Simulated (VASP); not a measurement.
Dy5C:

```
CELL_PARAMETERS angstrom
-2.70771 3.16435 4.43988
2.70771 -3.16435 4.43988
2.70771 3.16435 -4.43988
ATOMIC_POSITIONS crystal
Dy 0.50000 0.50000 0.50000
Dy 0.00000 0.00000 0.50000
Dy 0.00000 0.50000 0.00000
Dy 0.50000 0.00000 0.00000
Dy 0.00000 0.00000 0.00000
C 0.00000 0.50000 0.50000
```

The cell was generated, and may not be a known phase.

| Property | Result |
| --- | --- |
| Program | VASP 6.6.1 |
| Task | relaxation of cell and atoms |
| Functional | PBE |
| Potentials or basis | VASP PAW PBE potentials, release 64 (Dy_3, C), 4f in core |
| Cutoff | 600 eV |
| k mesh | 4 × 4 × 4 |
| Occupations | gaussian, width 0.2 eV |
| Spin | no spin polarisation |

At the start: pressure 7.5 GPa; volume 25.36 Å³/atom.

Question: How do energy, volume and symmetry change on relaxing?

Answer: Over 12 steps the energy falls by 443.5 meV/atom and the volume is 27.18 Å³/atom (+7.2 %); space group Immm (No. 71, to 0.1 Å) before, I4/mmm (No. 139, to 0.1 Å).

The path:
```csv
step,energy change (eV),largest force (eV/Å),pressure (GPa),volume (Å³)
1,0.0000,0.0000,7.50,152.17
2,-1.4719,0.0000,-1.60,178.72
3,-1.5195,0.0000,-2.47,183.18
4,-1.5190,0.0000,-3.94,192.15
5,-1.5332,0.0000,-3.06,186.54
6,-2.2322,0.0000,-2.40,177.04
7,-0.5320,0.0000,9.02,142.43
8,-2.5973,0.0000,-1.32,169.24
9,-2.6514,0.0000,-0.02,163.61
10,-2.6580,0.0000,-0.43,165.20
11,-2.6579,0.0000,-0.31,164.73
12,-2.6611,0.0000,0.08,163.10
```

Final structure:
```
CELL_PARAMETERS angstrom
-3.29525 3.51754 3.51786
3.29525 -3.51754 3.51786
3.29525 3.51754 -3.51786
ATOMIC_POSITIONS crystal
Dy 0.50000 0.50000 0.50000
Dy 0.00000 0.00000 0.50000
Dy 0.00000 0.50000 0.00000
Dy 0.50000 0.00000 0.00000
Dy 0.00000 0.00000 0.00000
C 0.00000 0.50000 0.50000
```

Run time: the PBE cell relaxation behind this (6 atoms in its input) needed 20 min of wall time on one MPI rank of Intel Xeon Platinum 8259CL (Skylake/Cascade Lake). Command: `mpirun -np 1 vasp_std > vasp.out`. The host was shared, so the time is rough.
